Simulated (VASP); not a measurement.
# Ti (Fd-3m) in VASP: single point with PBE

Aim: the single point of Ti with PBE.

All numbers are computed with VASP 6.6.1; they aren't measurements. Logs are shortened: lines on timing, memory, paths and dates and some standing lists are left out, and cuts for length are marked.

### 1 The cell of the first run

It takes space group Fd-3m (No. 227, cubic). Conventional cell: a = 5.688 Å, b = 5.688 Å, c = 5.688 Å, α = 90.00°, β = 90.00°, γ = 90.00°. Within 3.3 Å of Ti (site symmetry -43m) lie 4 Ti at 2.46 Å.

This isn't the form of Ti at room conditions, which is hcp.

### 2 Single point, PBE (23.01 Å³/atom)

The input, INCAR:

```
  ALGO = Normal
  EDIFF = 1E-6
  ENCUT = 500
  GGA = PE
  GGA_COMPAT = F
  ISIF = 2
  ISMEAR = -1
  LASPH = T
  LCHARG = F
  LREAL = F
  LWAVE = F
  NBANDS = 19
  NELM = 120
  PREC = Accurate
  SIGMA = 0.08
```

The input, KPOINTS:

```
k-points
0
Gamma
  12 12 12
```

The input, POSCAR:

```
Ti
1.0
    0.0000000000      2.8441844434      2.8441844434
    2.8441844434      0.0000000000      2.8441844434
    2.8441844434      2.8441844434      0.0000000000
Ti
2
Direct
   -0.1250000000     -0.1250000000     -0.1250000000
    0.1250000000      0.1250000000      0.1250000000
```

Potentials or basis: VASP PAW PBE potentials, release 64 (Ti_sv).

On the command line:

```
$ cat potpaw_PBE.64/Ti_sv/POTCAR > POTCAR
$ mpirun -np 1 vasp_std > vasp.out
```

OUTCAR:

```text
EDIFF = 1E-6
   ENCUT = 500
   GGA = PE
   ISIF = 2
   ISMEAR = -1
   LASPH = T
   LREAL = F
   NELM = 120
   PREC = Accurate

 ion  position               nearest neighbor table
   1  0.875  0.875  0.875-   2 2.46   2 2.46   2 2.46   2 2.46
   2  0.125  0.125  0.125-   1 2.46   1 2.46   1 2.46   1 2.46

  LATTYP: Found a face centered cubic cell.
 ALAT       =     5.6883688868

  Lattice vectors:

 A1 = (   0.0000000000,   2.8441844434,   2.8441844434)
 A2 = (   2.8441844434,   0.0000000000,   2.8441844434)
 A3 = (   2.8441844434,   2.8441844434,   0.0000000000)

Analysis of symmetry for initial positions (statically):
=====================================================================
 Subroutine PRICEL returns:
 Original cell was already a primitive cell.

 Routine SETGRP: Setting up the symmetry group for a
 face centered cubic supercell.

 Subroutine GETGRP returns: Found 48 space group operations
 (whereof 12 operations were pure point group operations)
 out of a pool of 48 trial point group operations.

The static configuration has the point symmetry D_3d.
 The point group associated with its full space group is O_h .

Analysis of symmetry for dynamics (positions and initial velocities):
=====================================================================
 Subroutine PRICEL returns:
 Original cell was already a primitive cell.

 Routine SETGRP: Setting up the symmetry group for a
 face centered cubic supercell.

 Subroutine GETGRP returns: Found 48 space group operations
 (whereof 12 operations were pure point group operations)
 out of a pool of 48 trial point group operations.

The dynamic configuration has the point symmetry D_3d.
 The point group associated with its full space group is O_h .

 Subroutine INISYM returns: Found 48 space group operations
 (whereof 12 operations are pure point group operations),
 and found     1 'primitive' translations

----------------------------------------------------------------------------------------

                                     Primitive cell

  volume of cell :      46.0154

  direct lattice vectors                    reciprocal lattice vectors
     0.000000000  2.844184443  2.844184443    -0.175797319  0.175797319  0.175797319
     2.844184443  0.000000000  2.844184443     0.175797319 -0.175797319  0.175797319
     2.844184443  2.844184443  0.000000000     0.175797319  0.175797319 -0.175797319

  length of vectors
     4.022284214  4.022284214  4.022284214     0.304489888  0.304489888  0.304489888

  position of ions in fractional coordinates (direct lattice)
     0.875000000  0.875000000  0.875000000
     0.125000000  0.125000000  0.125000000

  ion indices of the primitive-cell ions
   primitive index   ion index
                 1           1
                 2           2

----------------------------------------------------------------------------------------

 KPOINTS: k-points

Automatic generation of k-mesh.
 Grid dimensions read from file:
 generate k-points for:   12   12   12

 Generating k-lattice:

  Cartesian coordinates                     Fractional coordinates (reciprocal lattice)
    -0.014649777  0.014649777  0.014649777     0.083333333  0.000000000  0.000000000
     0.014649777 -0.014649777  0.014649777     0.000000000  0.083333333  0.000000000
     0.014649777  0.014649777 -0.014649777     0.000000000  0.000000000  0.083333333

  Length of vectors
     0.025374157  0.025374157  0.025374157

  Shift w.r.t. Gamma in fractional coordinates (k-lattice)
     0.000000000  0.000000000  0.000000000

 Subroutine IBZKPT returns following result:
 ===========================================

 Found     72 irreducible k-points:

 Following reciprocal coordinates:
            Coordinates               Weight
  0.000000  0.000000  0.000000      1.000000
  0.083333  0.000000  0.000000      8.000000
  0.166667  0.000000  0.000000      8.000000
  0.250000  0.000000  0.000000      8.000000
  0.333333  0.000000  0.000000      8.000000
  0.416667  0.000000  0.000000      8.000000
[... 16 lines left out ...]
  0.500000  0.166667  0.000000     24.000000
 -0.416667  0.166667  0.000000     24.000000
 [... further k-points ...]
   k-points           NKPTS =     72   k-points in BZ     NKDIM =     72   number of bands    NBANDS=     19
   number of dos      NEDOS =    301   number of ions     NIONS =      2
   total plane-waves  NPLWV =  27000
   dimension x,y,z NGX =    30 NGY =   30 NGZ =   30
   dimension x,y,z NGXF=    60 NGYF=   60 NGZF=   60
   ions per type =               2
   NGX,Y,Z   is equivalent  to a cutoff of  12.40, 12.40, 12.40 a.u.
   NGXF,Y,Z  is equivalent  to a cutoff of  24.80, 24.80, 24.80 a.u.
 SYSTEM =  unknown system
   PREC   = accura    normal or accurate (medium, high low for compatibility)
   ISTART =      0    job   : 0-new  1-cont  2-samecut
   ICHARG =      2    charge: 1-file 2-atom 10-const
   ISPIN  =      1    spin polarized calculation?
   LNONCOLLINEAR =      F non collinear calculations
   LSORBIT =      F    spin-orbit coupling
   LASPH  =      T    aspherical Exc in radial PAW
   ENCUT  =  500.0 eV  36.75 Ry    6.06 a.u.   7.33  7.33  7.33*2*pi/ulx,y,z
   NELM   =    120;   NELMIN=  2; NELMDL= -5     # of ELM steps
   EDIFF  = 0.1E-05   stopping-criterion for ELM
   LREAL  =      F    real-space projection
   EDIFFG = 0.1E-04   stopping-criterion for IOM
   NSW    =      0    number of steps for IOM
   IBRION =     -1    ionic relax: 0-MD 1-quasi-New 2-CG
   NFREE  =      0    steps in history (QN), initial steepest desc. (CG)
   ISIF   =      2    stress and relaxation
   ISYM   =      2    0-nonsym 1-usesym 2-fastsym
   POTIM  = 0.5000    time-step for ionic-motion
   TEBEG  =    0.0;   TEEND  =   0.0 temperature during run
   PSTRESS=    0.0 pullay stress
   NELECT =      24.0000    total number of electrons
   NUPDOWN=      -1.0000    fix difference up-down
   EMIN   =  10.00;   EMAX   =-10.00  energy-range for DOS
   EFERMI =   0.00;   METHOD = LEGACY
   ISMEAR =    -1;   SIGMA  =   0.08  broadening in eV -4-tet -1-fermi 0-gaus
   EFERMI_NEDOS =   21; number of points for ismear=-14 and -15
   IALGO  =     38    algorithm
   IMIX   =      4    mixing-type and parameters
     AMIX     =   0.40;   BMIX     =  1.00
     AMIX_MAG =   1.60;   BMIX_MAG =  1.00
  volume/ion in A,a.u.               =      23.01       155.26
  Fermi-wavevector in a.u.,A,eV,Ry     =   1.317784  2.490250 23.627253  1.736554
  Thomas-Fermi vector in A             =   2.447800
   LORBIT       =      0    0 simple, 1 ext, 2 COOP (PROOUT), +10 PAW based schemes
   GGA     = PE    functional components
   LHFCALC =     F    Hartree Fock is set to
   AEXX    =    0.0000 exact exchange contribution
   IVDW    =     0    specifies the selected vdW correction
   LEPSILON=     F    determine dielectric tensor
   LRPA    =     F    only Hartree local field effects (RPA)
 non-spin polarized calculation
  energy-cutoff  :      500.00
  volume of cell :       46.02
 maximum number of plane-waves:      1211
 NGX is ok and might be reduce to    30

 number of electron      23.9999999 magnetization

 Free energy of the ion-electron system (eV)
  ---------------------------------------------------
  ext. energy  EPLUGINS =         0.00000000
  ---------------------------------------------------
  free energy    TOTEN  =       -11.04141378 eV

  energy without entropy =      -10.89985243  energy(sigma->0) =      -10.97063311

 E-fermi :   5.3108     XC(G=0):  -9.9290

 val. band max:        5.3068689809   @ k =  -0.3333   0.5000   0.1667
 cond. band min:       5.3111487079   @ k =   0.5000   0.5000   0.0000
 fundamental gap:      0.0042797270
 Fermi energy:         5.3107874362

 k-point     1 :       0.0000    0.0000    0.0000
  band No.  band energies     occupation
      1     -51.4112      2.00000
      2     -50.9221      2.00000
      3     -27.8587      2.00000
      4     -27.8587      2.00000
      5     -27.8587      2.00000
      6     -27.1407      2.00000
[... 11 lines left out ...]
     18       9.1670      0.00000
     19       9.1670      0.00000

 k-point     2 :       0.0833    0.0000    0.0000
  band No.  band energies     occupation
      1     -51.4050      2.00000
      2     -50.9285      2.00000
      3     -27.8653      2.00000
      4     -27.8653      2.00000
      5     -27.8590      2.00000
      6     -27.1415      2.00000
[... 11 lines left out ...]
     18       9.1603      0.00000
     19       9.1603      0.00000

 k-point     3 :       0.1667    0.0000    0.0000
  band No.  band energies     occupation
      1     -51.3874      2.00000
      2     -50.9467      2.00000
      3     -27.8826      2.00000
      4     -27.8826      2.00000
      5     -27.8599      2.00000
      6     -27.1434      2.00000
[... 11 lines left out ...]
     18       9.1348      0.00000
     19       9.1348      0.00000

 k-point     4 :       0.2500    0.0000    0.0000
  band No.  band energies     occupation
      1     -51.3607      2.00000
      2     -50.9743      2.00000
      3     -27.9051      2.00000
      4     -27.9051      2.00000
      5     -27.8619      2.00000
      6     -27.1454      2.00000
[... 11 lines left out ...]
     18       9.0759      0.00000
     19       9.0759      0.00000

 k-point     5 :       0.3333    0.0000    0.0000
  band No.  band energies     occupation
      1     -51.3296      2.00000
      2     -51.0064      2.00000
      3     -27.9263      2.00000
      4     -27.9263      2.00000
      5     -27.8645      2.00000
      6     -27.1466      2.00000
[... 11 lines left out ...]
     18       8.9691      0.00000
     19       8.9691      0.00000
[... 334 lines left out ...]
      2     -51.0063      2.00000
      3     -27.9628      2.00000
      4     -27.9537      2.00000
      5     -27.7745      2.00000
      6     -27.2335      2.00000
[... 11 lines left out ...]
     18       8.5420      0.00000
     19       9.2751      0.00000

 k-point    22 :       0.4167    0.1667    0.0000
  band No.  band energies     occupation
      1     -51.2984      2.00000
      2     -51.0383      2.00000
      3     -27.9897      2.00000
      4     -27.9671      2.00000
      5     -27.7617      2.00000
      6     -27.2464      2.00000
[... 11 lines left out ...]
     18       8.4935      0.00000
     19       9.1618      0.00000

 k-point    23 :       0.5000    0.1667    0.0000
  band No.  band energies     occupation
      1     -51.2743      2.00000
      2     -51.0628      2.00000
      3     -28.0093      2.00000
      4     -27.9705      2.00000
      5     -27.7561      2.00000
      6     -27.2515      2.00000
[... 11 lines left out ...]
     18       8.7069      0.00000
     19       8.9324      0.00000

 k-point    24 :      -0.4167    0.1667    0.0000
  band No.  band energies     occupation
      1     -51.2708      2.00000
      2     -51.0664      2.00000
      3     -28.0166      2.00000
      4     -27.9632      2.00000
      5     -27.7604      2.00000
      6     -27.2466      2.00000
[... 11 lines left out ...]
     18       8.6010      0.00000
     19       8.9958      0.00000

 [... further k-points ...]

------------------------ aborting loop because EDIFF is reached ----------------------------------------

  FORCE on cell =-STRESS in cart. coord.  units (eV):
  Direction    XX          YY          ZZ          XY          YZ          ZX
  --------------------------------------------------------------------------------------
  -------------------------------------------------------------------------------------
  Total        0.0103264      0.0103264      0.0103264     -0.0000000     -0.0000000      0.0000000
  in kB        0.3595489      0.3595489      0.3595489     -0.0000000     -0.0000000      0.0000000
  external PRESSURE =       0.3595489 kB  Pullay stress =       0.0000000 kB

 VOLUME and BASIS-vectors are now :
 -----------------------------------------------------------------------------
  energy-cutoff  :      500.00
  volume of cell :       46.02
      direct lattice vectors                 reciprocal lattice vectors
     0.000000000  2.844184443  2.844184443    -0.175797319  0.175797319  0.175797319
     2.844184443  0.000000000  2.844184443     0.175797319 -0.175797319  0.175797319
     2.844184443  2.844184443  0.000000000     0.175797319  0.175797319 -0.175797319

 POSITION                                       TOTAL-FORCE (eV/Angst)
 -----------------------------------------------------------------------------------
      4.97732      4.97732      4.97732        -0.000000      0.000000     -0.000000
      0.71105      0.71105      0.71105         0.000000     -0.000000      0.000000
 -----------------------------------------------------------------------------------
    total drift:                               -0.000000      0.000000      0.000000

  FREE ENERGIE OF THE ION-ELECTRON SYSTEM (eV)
  ---------------------------------------------------
  free  energy   TOTEN  =       -11.0414137807 eV

  energy  without entropy=      -10.8998524303  energy(sigma->0) =      -10.97063311
```

Wall time 42 s (1 thread of Intel Xeon 8481C, shared host); peak memory 0.19 GiB.

What came out:

| Item | Value |
| --- | --- |
| Free energy | -11.0414 eV |
| Pressure | 0.0 GPa |
| Band gap on the k mesh | zero (bands 12 and 13 overlap by 0.19 eV) |
